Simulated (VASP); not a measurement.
# Zn15AgS16 (a cell with a defect) in VASP: electric field gradients with PBE

Aim: the electric field gradients of Zn15AgS16 (a cell with a defect) with PBE.

All numbers are computed with VASP 6.6.1; they aren't measurements. Logs are shortened: lines on timing, memory, paths and dates and some standing lists are left out, and cuts for length are marked.

## Step 1: The cell of the first run

The cell holds a defect, 32 atoms: a = 7.645 Å, b = 7.645 Å, c = 12.520 Å, α = 90.00°, β = 90.00°, γ = 120.00°.

## Step 2: Electric field gradients, PBE

File INCAR:

```
SYSTEM = Zn15AgS16
PREC = Accurate ; ENCUT = 520
EDIFF = 1E-8 ; ISMEAR = -1
SIGMA = 0.01 ; LREAL = Auto
LASPH = .TRUE. ; NELM = 100
ALGO = Normal ; ISIF = 2
LWAVE = .FALSE. ; LCHARG = .FALSE.
GGA = PE ; LEFG = .TRUE.
NELECT = 288.0 ; NBANDS = 166
LUSENCCL = .FALSE.
```

File KPOINTS:

```
Automatic mesh
0
G
  3 3 2
  0 0 0
```

File POSCAR:

```
Zn15AgS16
1.0
    7.6454000000      0.0000000000      0.0000000000
   -3.8227000000      6.6211106220      0.0000000000
    0.0000000000      0.0000000000     12.5200000000
Zn Ag S
15 1 16
Direct
    0.0000000000      0.0000000000      0.0000000000
    0.0000000000      0.5000000000      0.0000000000
    0.5000000000      0.0000000000      0.0000000000
    0.5000000000      0.5000000000      0.0000000000
    0.0000000000      0.0000000000      0.5000000000
    0.0000000000      0.5000000000      0.5000000000
    0.5000000000      0.0000000000      0.5000000000
    0.5000000000      0.5000000000      0.5000000000
    0.1666666666      0.8333333334      0.2500000000
    0.6666666666      0.3333333334      0.2500000000
    0.6666666666      0.8333333334      0.2500000000
    0.3333333334      0.1666666666      0.7500000000
    0.3333333334      0.6666666666      0.7500000000
    0.8333333334      0.1666666666      0.7500000000
    0.8333333334      0.6666666666      0.7500000000
    0.1666666666      0.3333333334      0.2500000000
    0.0000000000      0.0000000000      0.1875000000
    0.0000000000      0.5000000000      0.1875000000
    0.5000000000      0.0000000000      0.1875000000
    0.5000000000      0.5000000000      0.1875000000
    0.0000000000      0.0000000000      0.6875000000
    0.0000000000      0.5000000000      0.6875000000
    0.5000000000      0.0000000000      0.6875000000
    0.5000000000      0.5000000000      0.6875000000
    0.1666666666      0.3333333334      0.4375000000
    0.1666666666      0.8333333334      0.4375000000
    0.6666666666      0.3333333334      0.4375000000
    0.6666666666      0.8333333334      0.4375000000
    0.3333333334      0.1666666666      0.9375000000
    0.3333333334      0.6666666666      0.9375000000
    0.8333333334      0.1666666666      0.9375000000
    0.8333333334      0.6666666666      0.9375000000
```

Potentials or basis: VASP PAW PBE potentials, release 64 (Zn, Ag, S).

Run with:

```
cat potpaw_PBE.64/Zn/POTCAR potpaw_PBE.64/Ag/POTCAR potpaw_PBE.64/S/POTCAR > POTCAR
mpirun -np 1 vasp_std > vasp.out
```

OUTCAR:

```text
SYSTEM = Zn15AgS16
   PREC = Accurate
   ENCUT = 520
   EDIFF = 1E-8
   ISMEAR = -1
   LREAL = Auto
   LASPH = .TRUE.
   NELM = 100
   ISIF = 2
   GGA = PE
   NELECT = 288.0

 ion  position               nearest neighbor table
   1  0.000  0.000  0.000-  31 2.34  32 2.34  29 2.34  17 2.35
   2  0.000  0.500  0.000-  32 2.34  31 2.34  30 2.34  18 2.35
   3  0.500  0.000  0.000-  29 2.34  30 2.34  31 2.34  19 2.35
   4  0.500  0.500  0.000-  30 2.34  29 2.34  32 2.34  20 2.35
   5  0.000  0.000  0.500-  26 2.34  25 2.34  28 2.34  21 2.35
   6  0.000  0.500  0.500-  25 2.34  26 2.34  27 2.34  22 2.35
[... 24 lines left out ...]
  31  0.833  0.167  0.938-   1 2.34   2 2.34   3 2.34  14 2.35
  32  0.833  0.667  0.938-   2 2.34   1 2.34   4 2.34  15 2.35

  LATTYP: Found a hexagonal cell.
 ALAT       =     7.6454000000
 C/A-ratio  =     1.6375859994

  Lattice vectors:

 A1 = (   7.6454000000,   0.0000000000,   0.0000000000)
 A2 = (  -3.8227000000,   6.6211106220,   0.0000000000)
 A3 = (   0.0000000000,   0.0000000000,  12.5200000000)

Analysis of symmetry for initial positions (statically):
=====================================================================
 Subroutine PRICEL returns:
 Original cell was already a primitive cell.

 Routine SETGRP: Setting up the symmetry group for a
 hexagonal supercell.

 Subroutine GETGRP returns: Found  6 space group operations
 (whereof  2 operations were pure point group operations)
 out of a pool of 24 trial point group operations.

The static configuration has the point symmetry C_1h.
 The point group associated with its full space group is C_3v.

Analysis of symmetry for dynamics (positions and initial velocities):
=====================================================================
 Subroutine PRICEL returns:
 Original cell was already a primitive cell.

 Routine SETGRP: Setting up the symmetry group for a
 hexagonal supercell.

 Subroutine GETGRP returns: Found  6 space group operations
 (whereof  2 operations were pure point group operations)
 out of a pool of 24 trial point group operations.

The dynamic configuration has the point symmetry C_1h.
 The point group associated with its full space group is C_3v.

 Subroutine INISYM returns: Found  6 space group operations
 (whereof  2 operations are pure point group operations),
 and found     1 'primitive' translations

----------------------------------------------------------------------------------------

                                     Primitive cell

  volume of cell :     633.7754

  direct lattice vectors                    reciprocal lattice vectors
     7.645400000  0.000000000  0.000000000     0.130797604  0.075516032 -0.000000000
    -3.822700000  6.621110622  0.000000000     0.000000000  0.151032064  0.000000000
     0.000000000  0.000000000 12.520000000     0.000000000 -0.000000000  0.079872204

  length of vectors
     7.645400000  7.645400000 12.520000000     0.151032064  0.151032064  0.079872204

  position of ions in fractional coordinates (direct lattice)
     0.000000000  0.000000000  0.000000000
     1.000000000  0.500000000  0.000000000
     0.500000000  0.000000000  0.000000000
     0.500000000  0.500000000  0.000000000
     0.000000000  0.000000000  0.500000000
     1.000000000  0.500000000  0.500000000
[... 24 lines left out ...]
     0.833333333  0.166666667  0.937500000
     0.833333333  0.666666667  0.937500000

  ion indices of the primitive-cell ions
   primitive index   ion index
                 1           1
                 2           2
                 3           3
                 4           4
                 5           5
                 6           6
[... 24 lines left out ...]
                31          31
                32          32

----------------------------------------------------------------------------------------

 KPOINTS: Automatic mesh

[... 36 lines left out ...]
   NGX,Y,Z   is equivalent  to a cutoff of  13.05, 13.05, 12.75 a.u.
   NGXF,Y,Z  is equivalent  to a cutoff of  26.09, 26.09, 25.49 a.u.
 SYSTEM =  Zn15AgS16
   PREC   = accura    normal or accurate (medium, high low for compatibility)
   ISTART =      0    job   : 0-new  1-cont  2-samecut
   ICHARG =      2    charge: 1-file 2-atom 10-const
   ISPIN  =      1    spin polarized calculation?
   LNONCOLLINEAR =      F non collinear calculations
   LSORBIT =      F    spin-orbit coupling
   LASPH  =      T    aspherical Exc in radial PAW
   ENCUT  =  520.0 eV  38.22 Ry    6.18 a.u.  14.22 14.22 23.28*2*pi/ulx,y,z
   NELM   =    100;   NELMIN=  2; NELMDL= -5     # of ELM steps
   EDIFF  = 0.1E-07   stopping-criterion for ELM
   LREAL  =      T    real-space projection
   EDIFFG = 0.1E-06   stopping-criterion for IOM
   NSW    =      0    number of steps for IOM
   IBRION =     -1    ionic relax: 0-MD 1-quasi-New 2-CG
   NFREE  =      0    steps in history (QN), initial steepest desc. (CG)
   ISIF   =      2    stress and relaxation
   ISYM   =      2    0-nonsym 1-usesym 2-fastsym
   POTIM  = 0.5000    time-step for ionic-motion
   TEBEG  =    0.0;   TEEND  =   0.0 temperature during run
   PSTRESS=    0.0 pullay stress
   NELECT =     288.0000    total number of electrons
   NUPDOWN=      -1.0000    fix difference up-down
   EMIN   =  10.00;   EMAX   =-10.00  energy-range for DOS
   EFERMI =   0.00;   METHOD = LEGACY
   ISMEAR =    -1;   SIGMA  =   0.01  broadening in eV -4-tet -1-fermi 0-gaus
   EFERMI_NEDOS =   21; number of points for ismear=-14 and -15
   IALGO  =     38    algorithm
   IMIX   =      4    mixing-type and parameters
     AMIX     =   0.40;   BMIX     =  1.00
     AMIX_MAG =   1.60;   BMIX_MAG =  1.00
  volume/ion in A,a.u.               =      19.81       133.65
  Fermi-wavevector in a.u.,A,eV,Ry     =   1.258618  2.378443 21.553244  1.584119
  Thomas-Fermi vector in A             =   2.392218
   LORBIT       =      0    0 simple, 1 ext, 2 COOP (PROOUT), +10 PAW based schemes
   GGA     = PE    functional components
   LHFCALC =     F    Hartree Fock is set to
   AEXX    =    0.0000 exact exchange contribution
   IVDW    =     0    specifies the selected vdW correction
   LEPSILON=     F    determine dielectric tensor
   LRPA    =     F    only Hartree local field effects (RPA)
 non-spin polarized calculation
  energy-cutoff  :      520.00
  volume of cell :      633.78
 maximum number of plane-waves:     17117
 NGX is ok and might be reduce to    60

 number of electron     288.0000072 magnetization

 Free energy of the ion-electron system (eV)
  ---------------------------------------------------
  ext. energy  EPLUGINS =         0.00000000
  ---------------------------------------------------
  free energy    TOTEN  =      -105.68511058 eV

  energy without entropy =     -105.68511058  energy(sigma->0) =     -105.68511058

 E-fermi :   3.5440     XC(G=0):  -9.6810

 val. band max:        3.2754130990   @ k =   0.0000   0.0000   0.0000
 cond. band min:       4.3481079154   @ k =   0.0000   0.0000   0.0000
 fundamental gap:      1.0726948165
 Fermi energy:         3.5439558271

 k-point     1 :       0.0000    0.0000    0.0000
  band No.  band energies     occupation
      1     -11.0053      2.00000
      2     -10.5568      2.00000
      3     -10.4311      2.00000
      4     -10.1652      2.00000
      5     -10.1488      2.00000
      6     -10.1488      2.00000
[... 943 lines left out ...]
    155       7.2766      0.00000
    156       7.3427      0.00000
 [bands above 156 left out]

------------------------ aborting loop because EDIFF is reached ----------------------------------------

  FORCE on cell =-STRESS in cart. coord.  units (eV):
  Direction    XX          YY          ZZ          XY          YZ          ZX
  --------------------------------------------------------------------------------------
  -------------------------------------------------------------------------------------
  Total       18.7346218     18.7346218     17.4364628      0.0000000      0.0000000      0.0000000
  in kB       47.3609198     47.3609198     44.0791880      0.0000000      0.0000000      0.0000000
  external PRESSURE =      46.2670092 kB  Pullay stress =       0.0000000 kB

 VOLUME and BASIS-vectors are now :
 -----------------------------------------------------------------------------
  energy-cutoff  :      520.00
  volume of cell :      633.78
      direct lattice vectors                 reciprocal lattice vectors
     7.645400000  0.000000000  0.000000000     0.130797604  0.075516032 -0.000000000
    -3.822700000  6.621110622  0.000000000     0.000000000  0.151032064  0.000000000
     0.000000000  0.000000000 12.520000000     0.000000000 -0.000000000  0.079872204

 POSITION                                       TOTAL-FORCE (eV/Angst)
 -----------------------------------------------------------------------------------
      0.00000      0.00000      0.00000         0.000000     -0.114919      0.517262
     -1.91135      3.31056      0.00000        -0.099523      0.057460      0.517262
      3.82270      0.00000      0.00000         0.000000      0.000000      0.192146
      1.91135      3.31056      0.00000         0.099523      0.057460      0.517262
      0.00000      0.00000      6.26000         0.000000      0.331005     -0.154574
     -1.91135      3.31056      6.26000         0.286659     -0.165502     -0.154574
[... 24 lines left out ...]
      5.73405      1.10352     11.73750        -0.018834     -0.010874     -0.152905
      3.82270      4.41407     11.73750         0.000000      0.000000     -0.347874
 -----------------------------------------------------------------------------------
    total drift:                               -0.000003     -0.000001      0.009039

  FREE ENERGIE OF THE ION-ELECTRON SYSTEM (eV)
  ---------------------------------------------------
  free  energy   TOTEN  =      -105.6851105763 eV

  energy  without entropy=     -105.6851105763  energy(sigma->0) =     -105.68511058

 Electric field gradients (V/A^2)
---------------------------------------------------------------------
 ion       V_xx      V_yy      V_zz      V_xy      V_xz      V_yz
---------------------------------------------------------------------
   1       7.083     2.236    -9.319    -0.002     0.000     0.734
   2       3.449     5.870    -9.319     2.097     0.635    -0.367
   3       0.884     0.882    -1.766    -0.002     0.000    -0.000
   4       3.449     5.870    -9.319    -2.100    -0.635    -0.367
   5       2.585   -10.349     7.764    -0.002    -0.000     1.674
   6      -7.114    -0.650     7.764     5.599     1.450    -0.837
[... 24 lines left out ...]
  31      -1.074    -3.518     4.592     2.115    -1.572    -0.908
  32      -1.362    -1.362     2.723    -0.000     0.000    -0.000
---------------------------------------------------------------------

 Electric field gradients after diagonalization (V/A^2)
 (convention: |V_zz| > |V_xx| > |V_yy|)
----------------------------------------------------------------------
 ion       V_xx      V_yy      V_zz     asymmetry (V_yy - V_xx)/ V_zz
----------------------------------------------------------------------
   1       7.083     2.282    -9.365       0.513
   2       7.080     2.285    -9.365       0.512
   3       0.885     0.881    -1.766       0.002
   4       7.083     2.282    -9.365       0.513
   5       7.917     2.585   -10.503       0.508
   6       7.918     2.583   -10.500       0.508
[... 24 lines left out ...]
  31      -4.739    -0.500     5.239       0.809
  32      -1.362    -1.361     2.723       0.000
----------------------------------------------------------------------

           NMR quadrupolar parameters

 Cq : quadrupolar parameter    Cq=e*Q*V_zz/h
 eta: asymmetry parameters     (V_yy - V_xx)/ V_zz
 Q  : nuclear electric quadrupole moment in mb (millibarn)
----------------------------------------------------------------------
 ion       Cq(MHz)       eta       Q (mb)
----------------------------------------------------------------------
   1      -0.023       0.513       1.000
   2      -0.023       0.512       1.000
   3      -0.004       0.002       1.000
   4      -0.023       0.513       1.000
   5      -0.025       0.508       1.000
   6      -0.025       0.508       1.000
[... 24 lines left out ...]
  31       0.013       0.809       1.000
  32       0.007       0.000       1.000
----------------------------------------------------------------------
```

It took 4.3 min on 1 × NVIDIA H100 80GB with 1 thread of AMD EPYC 7R13 (Zen 3), shared host; peak memory 1.8 GiB.

What came out:

```yaml
Free_energy: -105.6851 eV
Largest_force: 1.626 eV/Å
Largest_electric_field_gradient_by_atom: Zn -9.4, -1.8, -10.5, +6.1, +12.9, -2.6, -4.4 (each value once); Ag +13.6; S -45.4, +13.6, -8.1, -2.9, -36.9, +5.0, +5.2, +2.7 (each value once) V/Å²
```

Forces in eV/Å, atoms in the order of the input:
```
Zn   0.000 -0.115  0.517
Zn  -0.100  0.057  0.517
Zn   0.000  0.000  0.192
Zn   0.100  0.057  0.517
Zn   0.000  0.331 -0.155
Zn   0.287 -0.166 -0.155
Zn   0.000  0.000 -0.102
Zn  -0.287 -0.166 -0.155
Zn  -0.321 -0.185 -0.370
Zn   0.000  0.371 -0.370
Zn   0.321 -0.185 -0.370
Zn  -0.025  0.014  0.083
Zn   0.000 -0.029  0.083
Zn   0.025  0.014  0.083
Zn   0.000  0.000  0.194
Ag   0.000  0.000  0.009
S    0.000 -1.351 -0.626
S   -1.170  0.676 -0.626
S    0.000  0.000 -0.051
S    1.170  0.676 -0.626
S    0.000 -0.057  0.045
S   -0.050  0.029  0.045
S    0.000  0.000 -0.025
S    0.050  0.029  0.045
S    0.000  0.000  1.626
S    0.019  0.011  0.160
S    0.000 -0.022  0.160
S   -0.019  0.011  0.160
S    0.019 -0.011 -0.153
S    0.000  0.022 -0.153
S   -0.019 -0.011 -0.153
S    0.000  0.000 -0.348
```

Levels at points of the mesh, in eV from the Fermi level:
```
           k point  band 142  band 143  band 144  band 145  band 146  band 147
(0.00, 0.00, 0.00)     -0.76     -0.27     -0.27      0.80      1.73      1.92
(0.00, 0.00, 0.50)     -1.25     -0.28     -0.28      1.53      1.70      1.87
```

Electric field gradients, principal values (V/Å²):
| atom | least | middle | greatest (by size) |
| --- | --- | --- | --- |
| 1 Zn | 2.282 | 7.083 | -9.365 |
| 2 Zn | 2.285 | 7.080 | -9.365 |
| 3 Zn | 0.881 | 0.885 | -1.766 |
| 4 Zn | 2.282 | 7.083 | -9.365 |
| 5 Zn | 2.585 | 7.917 | -10.503 |
| 6 Zn | 2.583 | 7.918 | -10.500 |
| 7 Zn | -3.070 | -3.074 | 6.144 |
| 8 Zn | 2.585 | 7.917 | -10.503 |
| 9 Zn | -4.585 | -8.301 | 12.886 |
| 10 Zn | -4.585 | -8.301 | 12.886 |
| 11 Zn | -4.583 | -8.302 | 12.885 |
| 12 Zn | 0.595 | 2.028 | -2.623 |
| 13 Zn | 0.598 | 2.025 | -2.623 |
| 14 Zn | 0.598 | 2.025 | -2.623 |
| 15 Zn | 2.210 | 2.214 | -4.425 |
| 16 Ag | -6.795 | -6.802 | 13.597 |
| 17 S | 14.826 | 30.603 | -45.429 |
| 18 S | 14.825 | 30.603 | -45.428 |
| 19 S | -6.795 | -6.796 | 13.591 |
| 20 S | 14.826 | 30.603 | -45.429 |
| 21 S | 3.300 | 4.846 | -8.146 |
| 22 S | 3.301 | 4.845 | -8.146 |
| 23 S | 1.473 | 1.473 | -2.946 |
| 24 S | 3.300 | 4.846 | -8.146 |
| 25 S | 18.456 | 18.457 | -36.913 |
| 26 S | -2.405 | -2.605 | 5.010 |
| 27 S | -2.405 | -2.605 | 5.010 |
| 28 S | -2.406 | -2.605 | 5.011 |
| 29 S | -0.500 | -4.739 | 5.239 |
| 30 S | -0.500 | -4.739 | 5.239 |
| 31 S | -0.500 | -4.739 | 5.239 |
| 32 S | -1.361 | -1.362 | 2.723 |

Caveat: the cell carries a net charge on a neutralising background, which shifts energy and pressure; the cell is charged against a uniform background, so pressure and absolute levels hang on convention; without QUAD_EFG the Cq values of the log hold for a quadrupole moment of 1 mb, not for the nuclei.
